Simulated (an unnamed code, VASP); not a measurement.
Two plane-wave programs on MgO

The input POSCAR:

```
MgO
1.0
    3.1923464655      0.0000000000      0.0000000000
   -1.5961732328      2.7646531368      0.0000000000
    0.0000000000      0.0000000000      4.9857333311
Mg O
2 2
Direct
    0.6666666667      0.3333333333      0.7500000000
    0.3333333333      0.6666666667      0.2500000000
    0.6666666667      0.3333333333      0.2500000000
    0.3333333333      0.6666666667      0.7500000000
```

The input INCAR.step1:

```
SYSTEM = MgO
ALGO = Normal
EDIFF = 1E-4
ENCUT = 520
GGA = PE
ISMEAR = 0
LASPH = .True.
LCHARG = .False.
LREAL = .False.
LWAVE = .True.
NBANDS = 16
NELM = 100
PREC = Accurate
SIGMA = 0.05
```

File INCAR.step2:

```
SYSTEM = MgO
ALGO = Normal
EDIFF = 1E-7
ENCUT = 520
ISIF = 2
ISMEAR = 0
ISTART = 1
LASPH = .True.
LCHARG = .False.
LMIXTAU = .True.
LREAL = .False.
LWAVE = .False.
METAGGA = R2SCAN
NBANDS = 16
NELM = 100
PREC = Accurate
SIGMA = 0.05
```

The input KPOINTS:

```
k-points
0
Gamma
  12 12 6
  0 0 0
```

Input for the unnamed code:

```yaml
crystal:
  lattice:
    - [3.1923464655, 0.0, 0.0]
    - [-1.5961732328, 2.7646531368, 0.0]
    - [0.0, 0.0, 4.9857333311]
  atoms:
    - { symbol: Mg, position: [0.6666666667, 0.3333333333, 0.75] }
    - { symbol: Mg, position: [0.3333333333, 0.6666666667, 0.25] }
    - { symbol: O, position: [0.6666666667, 0.3333333333, 0.25] }
    - { symbol: O, position: [0.3333333333, 0.6666666667, 0.75] }
basis:
  ecutwfc: 500
kpoints:
  mp_grid: { grid: [12, 12, 6] }
hamiltonian:
  xc: r2scan
scf:
  occupations: { method: gaussian, width: 0.05 }
output:
  forces: true
  stress: true
  eigenvalues: true
  write_density: true
  write_potential: true
  elf: true
  volumetric_format: npy
```

Alike in both runs: task single point; functional r2SCAN; k mesh 12 × 12 × 6; occupations gaussian, width 0.05 eV; no spin polarisation.

|  | VASP | unnamed code |
| --- | --- | --- |
| version | VASP 6.6.1 | unnamed code |
| potentials or method | VASP PAW PBE potentials, release 64 (Mg, O) | scalar-relativistic, plane waves, PAW |
| plane-wave cutoff (eV) | 520 | 500 |
| valence electrons in the cell | 16 | 32 |

|  | VASP | unnamed code | unnamed code less VASP |
| --- | --- | --- | --- |
| gap on the k mesh at the Fermi level (eV) | 4.00 | 4.02 | +0.017 |
| least direct gap on the mesh (eV) | 4.00 | 4.02 | +0.017 |
| pressure (GPa) | 15.5 | 15.5 | +0.07 |
| traceless stress, the component that is largest in VASP (GPa) | -26.63 | -26.25 | +0.387 |

VASP's potentials were made for PBE, not for r2SCAN. VASP's potentials hold 16 valence electrons a cell and the unnamed code's 32, so a difference there can come from the potentials and not from the codes.

How long it took:

- unnamed code: 9.1 s of wall time on 1 thread of an Arm Neoverse V2, started by `dft run input.yaml --threads 1 --pin off --max-ram 2560MiB --backend cpu --events-out ev --progress --plain --runs-dir out`.

Each time is that of a single run on a shared host, so it is rough. A time includes anything else that the run computed. The unnamed code was a development build.
